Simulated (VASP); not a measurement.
# Cu2B (P1) in VASP: single point with PBE

Aim: the single point of Cu2B with PBE.

Program: VASP 6.6.1. These are calculated values, not measurements. Logs are shortened: lines on timing, memory, paths and dates and some standing lists are left out, and cuts for length are marked.

### Step 1. The cell of the first run

The typed cell holds 6 atoms: a = 4.644 Å, b = 4.644 Å, c = 4.644 Å, α = 60.00°, β = 60.00°, γ = 60.00°.

### Step 2. Single point, PBE (atoms moved at random)

File INCAR:

```
PREC     = Accurate       # precision mode
ENCUT    = 600            # plane-wave cutoff, eV
EDIFF    = 1E-6           # SCF threshold, eV
ISMEAR   = -1             # smearing method
SIGMA    = 0.05           # smearing width, eV
LREAL    = F              # projectors in reciprocal space
LASPH    = T              # aspherical terms in the spheres
NELM     = 120            # most SCF steps
ALGO     = Normal         # electronic algorithm
ISIF     = 2              # what is computed and relaxed
LWAVE    = F              # write WAVECAR
LCHARG   = T              # write CHGCAR
GGA      = PE             # functional
LELF     = T              # ELF
LVHAR    = T            
NBANDS   = 34             # bands
GGA_COMPAT= F
```

File KPOINTS:

```
regular mesh
0
Gamma
  7 7 7
```

File POSCAR:

```
Cu2B
1.0
    0.0000000000      3.2834700000      3.2834700000
    3.2834700000      0.0000000000      3.2834700000
    3.2834700000      3.2834700000      0.0000000000
Cu B
4 2
Direct
    0.1144750000      0.1241690000      0.1390580000
    0.6330650000      0.1338770000      0.1179660000
    0.1293620000      0.1148000000      0.6247050000
    0.1283480000      0.6238880000      0.1226610000
    0.5043910000      0.5017120000      0.4934500000
    0.7497030000      0.7436100000      0.7546100000
```

Potentials or basis: VASP PAW PBE potentials, release 64 (Cu, B).

The run is started by

```
$ cat potpaw_PBE.64/Cu/POTCAR potpaw_PBE.64/B/POTCAR > POTCAR
$ mpirun -np 1 vasp_std > vasp.out
```

OUTCAR:

```text
PREC = Accurate
   ENCUT = 600
   EDIFF = 1E-6
   ISMEAR = -1
   LREAL = F
   LASPH = T
   NELM = 120
   ISIF = 2
   GGA = PE

 ion  position               nearest neighbor table
   1  0.114  0.124  0.139-   2 2.26   3 2.27   4 2.32   4 2.33   3 2.38   2 2.38
   2  0.633  0.134  0.118-   1 2.26   3 2.30   4 2.31   4 2.33   3 2.35   1 2.38
   3  0.129  0.115  0.625-   1 2.27   4 2.30   2 2.30   2 2.35   4 2.35   1 2.38
   4  0.128  0.624  0.123-   3 2.30   2 2.31   1 2.32   1 2.33   2 2.33   3 2.35
   5  0.504  0.502  0.493-
   6  0.750  0.744  0.755-

  LATTYP: Found a face centered cubic cell.
 ALAT       =     6.5669400000

  Lattice vectors:

 A1 = (   0.0000000000,   3.2834700000,   3.2834700000)
 A2 = (   3.2834700000,   0.0000000000,   3.2834700000)
 A3 = (   3.2834700000,   3.2834700000,   0.0000000000)

Analysis of symmetry for initial positions (statically):
=====================================================================
 Subroutine PRICEL returns:
 Original cell was already a primitive cell.

 Routine SETGRP: Setting up the symmetry group for a
 face centered cubic supercell.

 Subroutine GETGRP returns: Found  1 space group operations
 (whereof  1 operations were pure point group operations)
 out of a pool of 48 trial point group operations.

The static configuration has the point symmetry C_1 .

Analysis of symmetry for dynamics (positions and initial velocities):
=====================================================================
 Subroutine PRICEL returns:
 Original cell was already a primitive cell.

 Routine SETGRP: Setting up the symmetry group for a
 face centered cubic supercell.

 Subroutine GETGRP returns: Found  1 space group operations
 (whereof  1 operations were pure point group operations)
 out of a pool of 48 trial point group operations.

The dynamic configuration has the point symmetry C_1 .

 Subroutine INISYM returns: Found  1 space group operations
 (whereof  1 operations are pure point group operations),
 and found     1 'primitive' translations

----------------------------------------------------------------------------------------

                                     Primitive cell

  volume of cell :      70.7993

[... 89 lines left out ...]
   ICHARG =      2    charge: 1-file 2-atom 10-const
   ISPIN  =      1    spin polarized calculation?
   LNONCOLLINEAR =      F non collinear calculations
   LSORBIT =      F    spin-orbit coupling
   LASPH  =      T    aspherical Exc in radial PAW
   ENCUT  =  600.0 eV  44.10 Ry    6.64 a.u.   9.27  9.27  9.27*2*pi/ulx,y,z
   NELM   =    120;   NELMIN=  2; NELMDL= -5     # of ELM steps
   EDIFF  = 0.1E-05   stopping-criterion for ELM
   LREAL  =      F    real-space projection
   EDIFFG = 0.1E-04   stopping-criterion for IOM
   NSW    =      0    number of steps for IOM
   IBRION =     -1    ionic relax: 0-MD 1-quasi-New 2-CG
   NFREE  =      0    steps in history (QN), initial steepest desc. (CG)
   ISIF   =      2    stress and relaxation
   ISYM   =      2    0-nonsym 1-usesym 2-fastsym
   POTIM  = 0.5000    time-step for ionic-motion
   TEBEG  =    0.0;   TEEND  =   0.0 temperature during run
   PSTRESS=    0.0 pullay stress
   NELECT =      50.0000    total number of electrons
   NUPDOWN=      -1.0000    fix difference up-down
   EMIN   =  10.00;   EMAX   =-10.00  energy-range for DOS
   EFERMI =   0.00;   METHOD = LEGACY
   ISMEAR =    -1;   SIGMA  =   0.05  broadening in eV -4-tet -1-fermi 0-gaus
   EFERMI_NEDOS =   21; number of points for ismear=-14 and -15
   IALGO  =     38    algorithm
   IMIX   =      4    mixing-type and parameters
     AMIX     =   0.40;   BMIX     =  1.00
     AMIX_MAG =   1.60;   BMIX_MAG =  1.00
  volume/ion in A,a.u.               =      11.80        79.63
  Fermi-wavevector in a.u.,A,eV,Ry     =   1.457880  2.754994 28.918015  2.125414
  Thomas-Fermi vector in A             =   2.574630
   LORBIT       =      0    0 simple, 1 ext, 2 COOP (PROOUT), +10 PAW based schemes
   GGA     = PE    functional components
   LHFCALC =     F    Hartree Fock is set to
   AEXX    =    0.0000 exact exchange contribution
   IVDW    =     0    specifies the selected vdW correction
   LEPSILON=     F    determine dielectric tensor
   LRPA    =     F    only Hartree local field effects (RPA)
 non-spin polarized calculation
  energy-cutoff  :      600.00
  volume of cell :       70.80
 maximum number of plane-waves:      2421
 NGX is ok and might be reduce to    40
   NGX = 19   NGY = 19   NGZ = 19

 number of electron      49.9999998 magnetization

 Free energy of the ion-electron system (eV)
  ---------------------------------------------------
  ext. energy  EPLUGINS =         0.00000000
  ---------------------------------------------------
  free energy    TOTEN  =       -20.98559378 eV

  energy without entropy =      -20.95442675  energy(sigma->0) =      -20.97001026

 E-fermi :   6.1139     XC(G=0): -11.8747

 val. band max:        6.1104903163   @ k =   0.1429   0.2857   0.0000
 cond. band min:       6.1184426714   @ k =   0.0000   0.0000   0.4286
 fundamental gap:      0.0079523552
 Fermi energy:         6.1139455082

 k-point     1 :       0.0000    0.0000    0.0000
  band No.  band energies     occupation
      1      -4.2586      2.00000
      2      -0.0665      2.00000
      3       1.3764      2.00000
      4       1.3848      2.00000
      5       1.3932      2.00000
      6       1.7143      2.00000
[... 877 lines left out ...]
     33      13.5488      0.00000
     34      14.4000      0.00000

 [... further k-points ...]
[... 5 lines left out ...]
  --------------------------------------------------------------------------------------
  -------------------------------------------------------------------------------------
  Total        0.2723758      0.5076578      0.2430511      0.1663790      0.0509117     -0.0290598
  in kB        6.1638207     11.4882128      5.5002060      3.7651299      1.1521240     -0.6576181
  external PRESSURE =       7.7174132 kB  Pullay stress =       0.0000000 kB

 VOLUME and BASIS-vectors are now :
 -----------------------------------------------------------------------------
  energy-cutoff  :      600.00
  volume of cell :       70.80
      direct lattice vectors                 reciprocal lattice vectors
     0.000000000  3.283470000  3.283470000    -0.152277925  0.152277925  0.152277925
     3.283470000  0.000000000  3.283470000     0.152277925 -0.152277925  0.152277925
     3.283470000  3.283470000  0.000000000     0.152277925  0.152277925 -0.152277925

 POSITION                                       TOTAL-FORCE (eV/Angst)
 -----------------------------------------------------------------------------------
      0.86430      0.83247      0.78358        -0.326356      0.070262      0.245616
      0.82692      2.46599      2.51823         0.176039     -0.504577     -0.479986
      2.42814      2.47596      0.80170         0.077917      0.324096      0.347952
      2.45127      0.82418      2.46994         0.126130      0.104775     -0.133062
      3.26758      3.27638      3.30351        -0.045653     -0.040559      0.095684
      4.91936      4.93937      4.90325        -0.008077      0.046004     -0.076204
 -----------------------------------------------------------------------------------
    total drift:                               -0.000267      0.000404      0.000244

  FREE ENERGIE OF THE ION-ELECTRON SYSTEM (eV)
  ---------------------------------------------------
  free  energy   TOTEN  =       -20.9855937758 eV

  energy  without entropy=      -20.9544267518  energy(sigma->0) =      -20.97001026
```

stdout:

```text
POSCAR found type information on POSCAR CuB
 POSCAR found :  2 types and       6 ions
 scaLAPACK will be used
 LDA part: xc-table for (Slater+PW92), standard interpolation
 POSCAR, INCAR and KPOINTS ok, starting setup
 FFT: planning ... GRIDC
 FFT: planning ... GRID_SOFT
 FFT: planning ... GRID
 WAVECAR not read
 entering main loop
```

It took 11 min on 1 thread of Intel Xeon Platinum 8259CL at 2.50GHz (Skylake/Cascade Lake), shared host; peak memory 0.53 GiB.

Results:

```
Free energy            : -20.9856 eV
Pressure               : 0.8 GPa
Largest force          : 0.718 eV/Å
Band gap on the k mesh : zero (bands 25 and 26 overlap by 0.95 eV)
```

Forces on the atoms (eV/Å):
```
Cu  -0.326  0.070  0.246
Cu   0.176 -0.505 -0.480
Cu   0.078  0.324  0.348
Cu   0.126  0.105 -0.133
B   -0.046 -0.041  0.096
B   -0.008  0.046 -0.076
```

Stress tensor (GPa, compression positive):
```
 0.62  0.38 -0.07
 0.38  1.15  0.12
-0.07  0.12  0.55
```

Levels at points of the mesh, in eV from the Fermi level:
| k point | band 23 | band 24 | band 25 | band 26 | band 27 | band 28 |
| --- | --- | --- | --- | --- | --- | --- |
| (0.00, 0.00, 0.00) | -0.81 | -0.74 | -0.61 | 1.12 | 1.14 | 1.23 |

Caveat: the cell differs from its parent crystal (atoms moved at random).
